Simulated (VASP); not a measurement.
Input of a VASP 6.6.1 run:

File INCAR:

```
PREC = Accurate
ENCUT = 500
EDIFF = 1E-7
ISMEAR = -1
SIGMA = 0.05
LREAL = False
LASPH = True
NELM = 120
ALGO = Normal
ISIF = 3
LWAVE = False
LCHARG = False
GGA = CA
IBRION = 2
NSW = 70
EDIFFG = -0.005
GGA_COMPAT = False
NELMIN = 4
```

The input KPOINTS:

```
regular mesh
0
Gamma
  8 8 8
```

File POSCAR:

```
YRh2
1.0
    0.0000000000      3.7490000000      3.7490000000
    3.7490000000      0.0000000000      3.7490000000
    3.7490000000      3.7490000000      0.0000000000
Y Rh
2 4
Direct
    0.0000000000      0.0000000000      0.0000000000
    0.2500000000      0.2500000000      0.2500000000
    0.6250000000      0.6250000000      0.6250000000
    0.1250000000      0.6250000000      0.6250000000
    0.6250000000      0.6250000000      0.1250000000
    0.6250000000      0.1250000000      0.6250000000
```

Potentials or basis: VASP PAW LDA potentials, release 64 (Y_sv, Rh_pv).

The run is started by

```bash
$ cat potpaw_LDA.64/Y_sv/POTCAR potpaw_LDA.64/Rh_pv/POTCAR > POTCAR
$ mpirun -np 1 vasp_std > vasp.out
```

Estimate the relaxed cell.

a = 5.223 Å, b = 5.223 Å, c = 5.223 Å, α = 60.00°, β = 60.00°, γ = 60.00°.

Predict the relaxed volume.

16.80 Å³/atom.

Estimate the band gap on the k mesh.

zero (bands 41 and 42 overlap by 1.13 eV).

Step by step:
```
step  energy change (eV)  largest force (eV/Å)  pressure (GPa)  volume (Å³)
   1              0.0000                0.0000           -7.50       105.38
   2              0.2537                0.0000           16.95        93.33
   3             -0.1125                0.0000           -0.20       100.87
   4             -0.1125                0.0000           -0.01       100.77
```

LDA usually gives volumes a few per cent too small. Zero-point motion and thermal expansion aren't in these numbers.

Time and hardware: the LDA cell relaxation behind this (6 atoms in its input) took 18 min on one MPI rank of virtual AMD Turin. The host was shared, so the time is rough.
